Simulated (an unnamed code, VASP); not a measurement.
**Ta2N: VASP beside the unnamed code**

Contents of INCAR:

```
ALGO = Normal
EDIFF = 1E-6
ENCUT = 700
GGA = CA
GGA_COMPAT = F
ISIF = 2
ISMEAR = 0
LASPH = T
LCHARG = T
LELF = T
LREAL = F
LVHAR = T
LWAVE = F
NBANDS = 22
NELM = 120
PREC = Accurate
SIGMA = 0.15
```

KPOINTS

```
k-points
0
Gamma
  18 18 10
```

File POSCAR:

```
Ta2N
1.0
    3.0342993158      0.0000000000      0.0000000000
   -1.5171496579      2.6277802902      0.0000000000
    0.0000000000      0.0000000000      5.0044698616
Ta N
2 1
Direct
    0.6666666667      0.3333333333      0.7466885012
    0.3333333333      0.6666666667      0.2533114988
    0.0000000000      0.0000000000      0.0000000000
```

Input for the unnamed code:

```yaml
crystal:
  lattice:
    - [3.0342993158, 0.0, 0.0]
    - [-1.5171496579, 2.6277802902, 0.0]
    - [0.0, 0.0, 5.0044698616]
  atoms:
    - { symbol: Ta, position: [0.6666666667, 0.3333333333, 0.7466885012] }
    - { symbol: Ta, position: [0.3333333333, 0.6666666667, 0.2533114988] }
    - { symbol: "N", position: [0.0, 0.0, 0.0] }
basis:
  ecutwfc: 520.0
kpoints:
  mp_grid: { grid: [18, 18, 10] }
hamiltonian:
  xc: lda
  pseudopotentials: { kind: paw, paw: { folder: soft_1 } }
scf:
  occupations: { method: gaussian, width: 0.15 }
output:
  forces: true
  stress: true
  eigenvalues: true
```

Alike in both runs: task single point; functional LDA; k mesh 18 × 18 × 10; occupations gaussian, width 0.15 eV; no spin polarisation.

```csv
,VASP,unnamed code
version,VASP 6.6.1,unnamed code
potentials or method,"VASP PAW LDA potentials, release 64 (Ta_sv_GW, N)","scalar-relativistic, plane waves, PAW"
plane-wave cutoff (eV),700,520
valence electrons in the cell,31,31
```

```tsv
	VASP	unnamed code	unnamed code less VASP
gap on the k mesh at the Fermi level (eV)	none	none	-
pressure (GPa)	-6.8	-7.6	-0.82
traceless stress, the component that is largest in VASP (GPa)	-7.19	-7.07	+0.126
rms of the force components (eV/Å)	0.114	0.096	-0.0177
```

The unnamed code warns that its potentials were made for another functional, while VASP's fit it. LDA's correlation is that of Perdew and Zunger in VASP and of Perdew and Wang (1992) in the unnamed code. Atom by atom the forces differ by 0.018 eV/Å (rms over components). A gap of «none» marks a metal or a gap that the smearing closes.

Neither program's run includes spin-orbit coupling.

Time and hardware:

|  | VASP | unnamed code |
| --- | --- | --- |
| wall time | not given | 15 s |
| run on | 1 core | 2 threads |
| processor | Intel Xeon Platinum 8175M (Skylake/Cascade Lake) | Arm Neoverse N1 |
| launch command | `mpirun -np 1 vasp_std > vasp.out` | `dft run input.yaml --threads 2 --pin off --max-ram 4096MiB --backend cpu --events-out ev --progress --plain --runs-dir out` |

Each run was timed once on a shared host, so it is rough. A time includes anything else that the run computed. The unnamed code was a development build.
